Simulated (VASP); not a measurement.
A run of VASP 6.6.1 is set up as follows.

The input POSCAR:

```
KI
1.0
    0.0000000000      3.5442850250      3.5442850250
    3.5442850250      0.0000000000      3.5442850250
    3.5442850250      3.5442850250      0.0000000000
K I
1 1
Direct
    0.0000000000      0.0000000000      0.0000000000
    0.5000000000      0.5000000000      0.5000000000
```

Contents of INCAR.step1:

```
PREC = Accurate ; ENCUT = 520
EDIFF = 1E-5 ; ISMEAR = 0
SIGMA = 0.01 ; LREAL = F
LASPH = T ; NELM = 60
ALGO = Normal ; ISIF = 2
LWAVE = T ; LCHARG = F
GGA = PE ; NBANDS = 15
```

INCAR.step2

```
PREC = Accurate ; ENCUT = 520
EDIFF = 1E-6 ; ISMEAR = 0
SIGMA = 0.01 ; LREAL = F
LASPH = T ; NELM = 60
ALGO = Normal ; ISIF = 2
LWAVE = F ; LCHARG = F
GGA = PE ; LHFCALC = T
AEXX = 0.05 ; HFSCREEN = 0.3
PRECFOCK = Normal ; ISTART = 1
NBANDS = 15
```

The input KPOINTS:

```
Automatic mesh
0
Gamma
  4 4 4
```

Potentials or basis: VASP PAW PBE potentials, release 64 (K_sv, I).

The run is started by

```sh
$ cat potpaw_PBE.64/K_sv/POTCAR potpaw_PBE.64/I/POTCAR > POTCAR
$ cp INCAR.step1 INCAR
$ mpirun -np 1 vasp_std > vasp.out
$ cp INCAR.step2 INCAR
$ mpirun -np 1 vasp_std > vasp.out
```

Task: Estimate the band gap on the k mesh.

Result: 4.09 eV.

Task: Estimate the pressure.

Result: 0.5 GPa.

Caveat: the PAW data sets were made with another functional, which shifts forces and pressure a little; spin-orbit coupling is left out, which moves the levels of the heavy elements.

The VASP run behind this (2 atoms in its input) took 6.1 min on one MPI rank of Intel Xeon Platinum 8259CL (Skylake/Cascade Lake). The host was shared with other jobs.
